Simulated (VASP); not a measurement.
# Ga36H6C3N36O in VASP: single point with PBE+D4

Aim: the single point of Ga36H6C3N36O with PBE+D4.

All numbers are computed with VASP 6.6.1; they aren't measurements. Logs are shortened: lines on timing, memory, paths and dates and some standing lists are left out, and cuts for length are marked.

## 1. The cell of the first run

The cell holds a slab with vacuum, 82 atoms: a = 9.567 Å, b = 10.370 Å, c = 21.944 Å, α = 90.00°, β = 90.00°, γ = 90.00°.

## 2. Single point, PBE+D4

INCAR

```
PREC = Accurate
ENCUT = 520
EDIFF = 1E-6
ISMEAR = 0
SIGMA = 0.03
LREAL = Auto
LASPH = True
NELM = 120
ALGO = Normal
ISIF = 2
LWAVE = False
LCHARG = True
GGA = PE
IVDW = 13
LELF = True
LVHAR = True
NBANDS = 383
GGA_COMPAT = False
NELMDL = -8
NCORE = 4
```

KPOINTS

```
regular mesh
0
Gamma
  1 1 1
```

POSCAR

```
Ga36H6C3N36O
1.0
    9.5670000000      0.0000000000      0.0000000000
    0.0000000000     10.3700000000      0.0000000000
    0.0000000000      0.0000000000     21.9440950296
Ga N O C H
36 36 1 3 6
Direct
    0.1666666700      0.0000000000      0.1139258600
    0.0000000000      0.2500000000      0.1558772400
    0.0000250000      0.0059660700      0.2415629900
    0.1665192200      0.2572772400      0.2810328700
    0.1676642400      0.0033644300      0.3702809700
    0.0002154200      0.2718128100      0.3968405600
    0.1666666700      0.5000000000      0.1139258600
    0.0000000000      0.7500000000      0.1558772400
   -0.0000315600      0.5066539500      0.2415622000
    0.1679680900      0.7564137300      0.2820731200
    0.1667038600      0.5053619000      0.3711749000
    0.0001762900      0.7704323900      0.3959121900
    0.5000000000      0.0000000000      0.1139258600
    0.3333333300      0.2500000000      0.1558772400
    0.3334738000      0.0060774400      0.2415522900
    0.5002052900      0.2573577800      0.2810768600
    0.4995909000      0.0035483400      0.3705521300
    0.3333707200      0.2704213000      0.3961319100
    0.5000000000      0.5000000000      0.1139258600
    0.3333333300      0.7500000000      0.1558772400
    0.3333924100      0.5063923500      0.2416426600
    0.4987330900      0.7564833100      0.2822359000
    0.4998499300      0.5055569400      0.3714780300
    0.3332396100      0.7674027000      0.4049106600
    0.8333333300      0.0000000000      0.1139258600
    0.6666666700      0.2500000000      0.1558772400
    0.6667393800      0.0059448100      0.2416542000
    0.8333586800      0.2569148800      0.2811310000
    0.8336155400      0.0040254000      0.3716195100
    0.6665646200      0.2715401900      0.3968719600
    0.8333333300      0.5000000000      0.1139258600
    0.6666666700      0.7500000000      0.1558772400
    0.6665737700      0.5066340100      0.2416057800
    0.8330839100      0.7569184200      0.2808581600
    0.8331843500      0.5043167300      0.3711159700
    0.6657261400      0.7709503600      0.3967378200
    0.1666666700      0.1885000000      0.1139258600
    0.0000000000      0.4385000000      0.1558772400
   -0.0000523500      0.1931370200      0.2425435400
    0.1664691100      0.4447361100      0.2821928300
    0.1660316800      0.1914625700      0.3682613100
    0.0000045300      0.4458664900      0.4088911800
    0.1666666700      0.6885000000      0.1139258600
    0.0000000000      0.9385000000      0.1558772400
    0.0004621000      0.6936506200      0.2427084500
    0.1666886700      0.9442632500      0.2820041900
    0.1679349500      0.6928830000      0.3686199800
    0.0009329300      0.9446184200      0.4092650700
    0.5000000000      0.1885000000      0.1139258600
    0.3333333300      0.4385000000      0.1558772400
    0.3333686700      0.1933050100      0.2426144700
    0.5001414100      0.4448297200      0.2823131100
    0.5006313900      0.1916123400      0.3682154200
    0.3331088000      0.4440449000      0.4078839300
    0.5000000000      0.6885000000      0.1139258600
    0.3333333300      0.9385000000      0.1558772400
    0.3333786100      0.6932245900      0.2424180800
    0.5000662100      0.9442862900      0.2820484200
    0.4984675900      0.6930955600      0.3687775200
    0.3336847500      0.9468073800      0.4082673000
    0.8333333300      0.1885000000      0.1139258600
    0.6666666700      0.4385000000      0.1558772400
    0.6667686800      0.1931448800      0.2425577800
    0.8333237200      0.4444928800      0.2822415700
    0.8335172100      0.1918431000      0.3686928000
    0.6666428000      0.4455726300      0.4088789900
    0.8333333300      0.6885000000      0.1139258600
    0.6666666700      0.9385000000      0.1558772400
    0.6659739800      0.6936271000      0.2426742100
    0.8335296500      0.9446155700      0.2825457100
    0.8327697900      0.6919066300      0.3682410600
    0.6664804800      0.9452415300      0.4089263500
    0.3395352500      0.7025895700      0.4934746000
    0.3046433900      0.7632494700      0.5402417800
    0.2289917300      0.8877430000      0.5374023700
    0.3440808100      0.7075681900      0.6006798700
    0.2201361400      0.9343970000      0.5819628300
    0.1237662600      0.8745378000      0.5177719400
    0.2822362900      0.9485712800      0.5025828700
    0.3970890400      0.6148700800      0.5952394700
    0.4121556100      0.7762114800      0.6248277300
    0.2500596100      0.6966518100      0.6290455100
```

Potentials or basis: VASP PAW PBE potentials, release 64 (Ga_d, N, O, C, H).

Launch:

```bash
cat potpaw_PBE.64/Ga_d/POTCAR potpaw_PBE.64/N/POTCAR potpaw_PBE.64/O/POTCAR potpaw_PBE.64/C/POTCAR potpaw_PBE.64/H/POTCAR > POTCAR
mpirun -np 4 vasp_gam > vasp.out
```

OUTCAR:

```text
PREC = Accurate
   ENCUT = 520
   EDIFF = 1E-6
   ISMEAR = 0
   LREAL = Auto
   LASPH = True
   NELM = 120
   ISIF = 2
   GGA = PE
   IVDW = 13
   NELMDL = -8

 ion  position               nearest neighbor table
   1  0.167  0.000  0.114-  56 1.95  44 1.95  37 1.95
   2  0.000  0.250  0.156-  37 1.95  61 1.95  38 1.95  39 1.99
   3  0.000  0.006  0.242-  46 1.93  70 1.94  39 1.94  44 2.01
   4  0.167  0.257  0.281-  39 1.92  51 1.92  40 1.94  41 2.03
   5  0.168  0.003  0.370-  60 1.89  48 1.91  41 1.95  46 2.03
   6  0.000  0.272  0.397-  42 1.82  41 1.90  65 1.90
   7  0.167  0.500  0.114-  50 1.95  38 1.95  43 1.95
   8  0.000  0.750  0.156-  43 1.95  67 1.95  44 1.95  45 1.99
   9  1.000  0.507  0.242-  40 1.94  64 1.94  45 1.94  38 2.01
  10  0.168  0.756  0.282-  57 1.92  45 1.93  46 1.95  47 2.01
  11  0.167  0.505  0.371-  54 1.89  42 1.90  47 1.95  40 2.05
  12  0.000  0.770  0.396-  48 1.83  47 1.89  71 1.90
  13  0.500  0.000  0.114-  56 1.95  68 1.95  49 1.95
  14  0.333  0.250  0.156-  37 1.95  49 1.95  50 1.95  51 1.99
  15  0.333  0.006  0.242-  58 1.93  46 1.94  51 1.94  56 2.01
  16  0.500  0.257  0.281-  63 1.92  51 1.92  52 1.94  53 2.03
  17  0.500  0.004  0.371-  60 1.88  72 1.90  53 1.95  58 2.04
[... 40 lines left out ...]
  58  0.500  0.944  0.282-  27 1.93  15 1.93  22 1.95  17 2.04
  59  0.498  0.693  0.369-  36 1.89  24 1.93  23 1.95  22 2.01
  60  0.334  0.947  0.408-  24 1.86  17 1.88   5 1.89
  61  0.833  0.188  0.114-  26 1.95   2 1.95  25 1.95
  62  0.667  0.438  0.156-  31 1.95  19 1.95  26 1.95  33 2.01
  63  0.667  0.193  0.243-  28 1.92  16 1.92  27 1.94  26 1.99
  64  0.833  0.444  0.282-   9 1.94  33 1.94  28 1.95  35 2.05
  65  0.834  0.192  0.369-   6 1.90  30 1.90  29 1.95  28 2.04
  66  0.667  0.446  0.409-  30 1.82  35 1.90  23 1.90
  67  0.833  0.688  0.114-  32 1.95   8 1.95  31 1.95
  68  0.667  0.938  0.156-  25 1.95  13 1.95  32 1.95  27 2.01
  69  0.666  0.694  0.243-  34 1.92  22 1.93  33 1.94  32 1.99
  70  0.834  0.945  0.283-   3 1.94  27 1.94  34 1.95  29 2.05
  71  0.833  0.692  0.368-  12 1.90  36 1.90  35 1.95  34 2.03
  72  0.666  0.945  0.409-  36 1.83  29 1.90  17 1.90
  73  0.340  0.703  0.493-  74 1.25  24 2.06
  74  0.305  0.763  0.540-  73 1.25  75 1.48  76 1.49
  75  0.229  0.888  0.537-  77 1.09  78 1.10  79 1.11  74 1.48
  76  0.344  0.708  0.601-  80 1.09  82 1.10  81 1.10  74 1.49
  77  0.220  0.934  0.582-  75 1.09
  78  0.124  0.875  0.518-  75 1.10
  79  0.282  0.949  0.503-  75 1.11
  80  0.397  0.615  0.595-  76 1.09
  81  0.412  0.776  0.625-  76 1.10
  82  0.250  0.697  0.629-  76 1.10

  LATTYP: Found a simple orthorhombic cell.
 ALAT       =     9.5670000000
 B/A-ratio  =     1.0839343577
 C/A-ratio  =     2.2937279220

  Lattice vectors:

 A1 = (   9.5670000000,   0.0000000000,   0.0000000000)
 A2 = (   0.0000000000,  10.3700000000,   0.0000000000)
 A3 = (   0.0000000000,   0.0000000000,  21.9440950296)

Analysis of symmetry for initial positions (statically):
=====================================================================
 Subroutine PRICEL returns:
 Original cell was already a primitive cell.

 Routine SETGRP: Setting up the symmetry group for a
 simple orthorhombic supercell.

 Subroutine GETGRP returns: Found  1 space group operations
 (whereof  1 operations were pure point group operations)
 out of a pool of  8 trial point group operations.

The static configuration has the point symmetry C_1 .

Analysis of symmetry for dynamics (positions and initial velocities):
=====================================================================
 Subroutine PRICEL returns:
 Original cell was already a primitive cell.

 Routine SETGRP: Setting up the symmetry group for a
[... 214 lines left out ...]
     0.000000000  0.000000000  0.000000000

 Subroutine IBZKPT returns following result:
 ===========================================

 Found      1 irreducible k-points:

 Following reciprocal coordinates:
            Coordinates               Weight
  0.000000  0.000000  0.000000      1.000000
   k-points           NKPTS =      1   k-points in BZ     NKDIM =      1   number of bands    NBANDS=    383
   number of dos      NEDOS =    301   number of ions     NIONS =     82
   total plane-waves  NPLWV = 967680
   dimension x,y,z NGX =    72 NGY =   80 NGZ =  168
   dimension x,y,z NGXF=   144 NGYF=  160 NGZF=  336
   ions per type =              36  36   1   3   6
   NGX,Y,Z   is equivalent  to a cutoff of  12.51, 12.83, 12.73 a.u.
   NGXF,Y,Z  is equivalent  to a cutoff of  25.02, 25.65, 25.45 a.u.
 SYSTEM =  unknown system
   PREC   = accura    normal or accurate (medium, high low for compatibility)
   ISTART =      0    job   : 0-new  1-cont  2-samecut
   ICHARG =      2    charge: 1-file 2-atom 10-const
   ISPIN  =      1    spin polarized calculation?
   LNONCOLLINEAR =      F non collinear calculations
   LSORBIT =      F    spin-orbit coupling
   LASPH  =      T    aspherical Exc in radial PAW
   ENCUT  =  520.0 eV  38.22 Ry    6.18 a.u.  17.79 19.28 40.80*2*pi/ulx,y,z
   NELM   =    120;   NELMIN=  2; NELMDL= -8     # of ELM steps
   EDIFF  = 0.1E-05   stopping-criterion for ELM
   LREAL  =      T    real-space projection
   EDIFFG = 0.1E-04   stopping-criterion for IOM
   NSW    =      0    number of steps for IOM
   IBRION =     -1    ionic relax: 0-MD 1-quasi-New 2-CG
   NFREE  =      0    steps in history (QN), initial steepest desc. (CG)
   ISIF   =      2    stress and relaxation
   ISYM   =      2    0-nonsym 1-usesym 2-fastsym
   POTIM  = 0.5000    time-step for ionic-motion
   TEBEG  =    0.0;   TEEND  =   0.0 temperature during run
   PSTRESS=    0.0 pullay stress
   NELECT =     672.0000    total number of electrons
   NUPDOWN=      -1.0000    fix difference up-down
   EMIN   =  10.00;   EMAX   =-10.00  energy-range for DOS
   EFERMI =   0.00;   METHOD = LEGACY
   ISMEAR =     0;   SIGMA  =   0.03  broadening in eV -4-tet -1-fermi 0-gaus
   EFERMI_NEDOS =   21; number of points for ismear=-14 and -15
   IALGO  =     38    algorithm
   IMIX   =      4    mixing-type and parameters
     AMIX     =   0.40;   BMIX     =  1.00
     AMIX_MAG =   1.60;   BMIX_MAG =  1.00
  volume/ion in A,a.u.               =      26.55       179.17
  Fermi-wavevector in a.u.,A,eV,Ry     =   1.106387  2.090769 16.654795  1.224093
  Thomas-Fermi vector in A             =   2.242887
   LORBIT       =      0    0 simple, 1 ext, 2 COOP (PROOUT), +10 PAW based schemes
   GGA     = PE    functional components
   LHFCALC =     F    Hartree Fock is set to
   AEXX    =    0.0000 exact exchange contribution
   IVDW    =    13    specifies the selected vdW correction
   LEPSILON=     F    determine dielectric tensor
   LRPA    =     F    only Hartree local field effects (RPA)
 non-spin polarized calculation
 Gauss-broadening in eV      SIGMA  =   0.03
  energy-cutoff  :      520.00
  volume of cell :     2177.07
 maximum number of plane-waves:     29305
 NGX is ok and might be reduce to    70
   NGX = 35   NGY = 39   NGZ = 81

 number of electron     671.9999942 magnetization

 Free energy of the ion-electron system (eV)
  ---------------------------------------------------
  ext. energy  EPLUGINS =         0.00000000
  ---------------------------------------------------
  free energy    TOTEN  =      -469.94217019 eV

  energy without entropy =     -469.94217019  energy(sigma->0) =     -469.94217019

 E-fermi :  -0.2888     XC(G=0):  -5.4736

 val. band max:       -0.4673782693   @ k =   0.0000   0.0000   0.0000
 cond. band min:       0.2365305165   @ k =   0.0000   0.0000   0.0000
 fundamental gap:      0.7039087858
 Fermi energy:        -0.2888308984

 k-point     1 :       0.0000    0.0000    0.0000
  band No.  band energies     occupation
      1     -23.3800      2.00000
      2     -16.8297      2.00000
      3     -16.5526      2.00000
      4     -16.4507      2.00000
      5     -16.4006      2.00000
      6     -16.3954      2.00000
[... 340 lines left out ...]
    347       2.4147      0.00000
    348       2.4459      0.00000
 [bands above 348 left out]

------------------------ aborting loop because EDIFF is reached ----------------------------------------

  DFT-D4 for vdW energy calculation

  Edisp (eV):  -23.03979

  FORCE on cell =-STRESS in cart. coord.  units (eV):
  Direction    XX          YY          ZZ          XY          YZ          ZX
  --------------------------------------------------------------------------------------
  -------------------------------------------------------------------------------------
  Total      14.72741   -13.24608   -17.82397     0.09916    -6.92349    -0.11497
  in kB      10.83839    -9.74823   -13.11725     0.07298    -5.09522    -0.08461
  external pressure =       -4.01 kB  Pullay stress =        0.00 kB

 VOLUME and BASIS-vectors are now :
 -----------------------------------------------------------------------------
  energy-cutoff  :      520.00
  volume of cell :     2177.07
      direct lattice vectors                 reciprocal lattice vectors
     9.567000000  0.000000000  0.000000000     0.104525975  0.000000000  0.000000000
     0.000000000 10.370000000  0.000000000     0.000000000  0.096432015  0.000000000
     0.000000000  0.000000000 21.944095030     0.000000000  0.000000000  0.045570346

 POSITION                                       TOTAL-FORCE (eV/Angst)
 -----------------------------------------------------------------------------------
      1.59450      0.00000      2.50000         0.001433      1.891714      1.640564
      0.00000      2.59250      3.42058        -0.008625     -0.956879     -1.195664
      0.00024      0.06187      5.30088         0.000460      0.009371      0.030609
      1.59309      2.66796      6.16701        -0.000856      0.003323     -0.042858
      1.60404      0.03489      8.12548         0.011199      0.006410     -0.010706
      0.00206      2.81870      8.70831         0.002356      0.021001     -0.050378
[... 74 lines left out ...]
      3.94309      8.04931     13.71128         0.017493      0.016353      0.017242
      2.39232      7.22428     13.80383        -0.022734     -0.003309      0.020033
 -----------------------------------------------------------------------------------
    total drift:                               -0.009154     -0.012394     -0.017136

  FREE ENERGIE OF THE ION-ELECTRON SYSTEM (eV)
  ---------------------------------------------------
  free  energy   TOTEN  =      -492.9819573009 eV

  energy  without entropy=     -492.9819573009  energy(sigma->0) =     -492.98195730
```

Wall time 15 min (4 MPI ranks of AMD EPYC 7R43 (Zen 3), shared host); peak memory 0.58 GiB.

What came out:

```
Free energy                : -492.9820 eV
Largest force              : 2.512 eV/Å
Band gap on the k mesh     : 0.70 eV
Dispersion energy per atom : -0.281 eV
```

Forces in eV/Å, atoms in the order of the input:
```
Ga   0.001  1.892  1.641
Ga  -0.009 -0.957 -1.196
Ga   0.000  0.009  0.031
Ga  -0.001  0.003 -0.043
Ga   0.011  0.006 -0.011
Ga   0.002  0.021 -0.050
Ga   0.003  1.908  1.633
Ga   0.026 -0.966 -1.145
Ga   0.001  0.006  0.031
Ga   0.005  0.003 -0.038
Ga   0.006  0.014 -0.011
Ga   0.007  0.013 -0.048
Ga   0.003  1.890  1.643
Ga   0.001 -0.954 -1.189
Ga   0.000  0.008  0.032
Ga   0.001  0.003 -0.043
Ga  -0.013  0.006 -0.009
Ga   0.001  0.024 -0.048
Ga  -0.001  1.910  1.632
Ga   0.005 -0.969 -1.147
Ga   0.000  0.008  0.031
Ga  -0.003  0.002 -0.034
Ga  -0.006  0.013 -0.011
Ga   0.004  0.004 -0.066
Ga  -0.004  1.892  1.624
Ga   0.009 -0.959 -1.191
Ga  -0.001  0.010  0.031
Ga   0.001  0.003 -0.043
Ga  -0.001  0.011 -0.018
Ga  -0.002  0.020 -0.051
Ga  -0.001  1.900  1.627
Ga  -0.033 -0.965 -1.144
Ga  -0.001  0.006  0.032
Ga  -0.002  0.003 -0.045
Ga   0.000  0.010 -0.015
Ga  -0.009  0.020 -0.045
N    0.000 -0.621  0.450
N   -0.002 -0.313 -0.728
N    0.000 -0.003  0.020
N    0.000 -0.008 -0.021
N   -0.001  0.001 -0.012
N    0.000 -0.032 -0.083
N   -0.006 -0.627  0.437
N   -0.005 -0.314 -0.738
N   -0.003 -0.004  0.019
N   -0.001 -0.008 -0.019
N   -0.007  0.000 -0.007
N    0.000 -0.033 -0.079
N    0.000 -0.621  0.449
N    0.001 -0.322 -0.730
N    0.000 -0.003  0.019
N    0.000 -0.008 -0.022
N    0.001  0.001 -0.013
N   -0.001 -0.036 -0.082
N    0.003 -0.628  0.434
N    0.000 -0.308 -0.754
N   -0.001 -0.003  0.020
N    0.001 -0.007 -0.021
N    0.007 -0.001 -0.016
N   -0.003 -0.022 -0.069
N    0.002 -0.618  0.447
N    0.000 -0.313 -0.724
N    0.000 -0.002  0.020
N    0.000 -0.008 -0.021
N    0.001  0.000 -0.012
N    0.000 -0.032 -0.083
N    0.001 -0.623  0.454
N    0.011 -0.311 -0.731
N    0.005 -0.004  0.017
N    0.001 -0.007 -0.021
N    0.002  0.002 -0.011
N    0.001 -0.033 -0.081
O    0.101 -0.180 -0.343
C   -0.092  0.151  0.282
C   -0.009  0.005 -0.001
C    0.001  0.009 -0.013
H   -0.004  0.012  0.018
H   -0.027  0.006 -0.015
H    0.012  0.023 -0.017
H    0.015 -0.025 -0.001
H    0.017  0.016  0.017
H   -0.023 -0.003  0.020
```

Caveat: the k points lie up to 0.66 Å⁻¹ apart; there is no dipole correction, which matters where the two faces differ; semilocal functionals underestimate gaps, and a narrow one can read as zero.
